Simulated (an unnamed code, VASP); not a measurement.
**One calculation of KBr, two programs**

File INCAR:

```
SYSTEM = KBr
PREC     = Accurate       ! precision mode
ENCUT    = 520            ! plane-wave cutoff, eV
EDIFF    = 1E-6           ! SCF threshold, eV
ISMEAR   = -1             ! smearing method
SIGMA    = 0.02           ! smearing width, eV
LREAL    = .FALSE.        ! projectors in reciprocal space
LASPH    = .TRUE.         ! aspherical terms in the spheres
NELM     = 80             ! most SCF steps
ALGO     = Normal         ! electronic algorithm
ISIF     = 2              ! what is computed and relaxed
LWAVE    = .FALSE.        ! write WAVECAR
LCHARG   = .FALSE.        ! write CHGCAR
GGA      = PE             ! functional
NBANDS   = 15             ! bands
```

The input KPOINTS:

```
regular mesh
0
G
  6 6 6
  0 0 0
```

POSCAR

```
KBr
1.0
    0.0000000000      3.3500000000      3.3500000000
    3.3500000000      0.0000000000      3.3500000000
    3.3500000000      3.3500000000      0.0000000000
K Br
1 1
Direct
    0.0000000000      0.0000000000      0.0000000000
    0.5000000000      0.5000000000      0.5000000000
```

Input for the unnamed code:

```yaml
crystal:
  lattice:
    - [0, 3.35, 3.35]
    - [3.35, 0, 3.35]
    - [3.35, 3.35, 0]
  atoms:
    - { symbol: K, position: [0, 0, 0] }
    - { symbol: Br, position: [0.5, 0.5, 0.5] }
kpoints:
  mp_grid: { grid: [6, 6, 6] }
hamiltonian:
  xc: pbe
  pseudopotentials:
    kind: all_electron
    relativity: scalar
    datasets: crystal
    dataset_attempts: all
    nuclear_model: point
scf:
  occupations: { method: fermi_dirac, width: 0.02 }
  convergence: { dr2_threshold: "1e-9 eV" }
  max_iter: 300
output:
  forces: true
  stress: true
  eigenvalues: true
```

Alike in both runs: task single point; functional PBE; k mesh 6 × 6 × 6; occupations fermi-dirac, width 0.02 eV; no spin polarisation.

|  | VASP | unnamed code |
| --- | --- | --- |
| version | VASP 6.6.1 | unnamed-code development build |
| potentials or method | VASP PAW PBE potentials, release 64 (K_sv, Br), cutoff 520 eV | plane waves, all-electron PAW datasets generated for the crystal |

```tsv
	VASP	unnamed code	unnamed code less VASP
gap on the k mesh at the Fermi level (eV)	4.32	4.32	+0.001
```

The unnamed code ran all-electron here, and VASP with PAW potentials.

The command was `mpirun -np 1 vasp_std > vasp.out`.
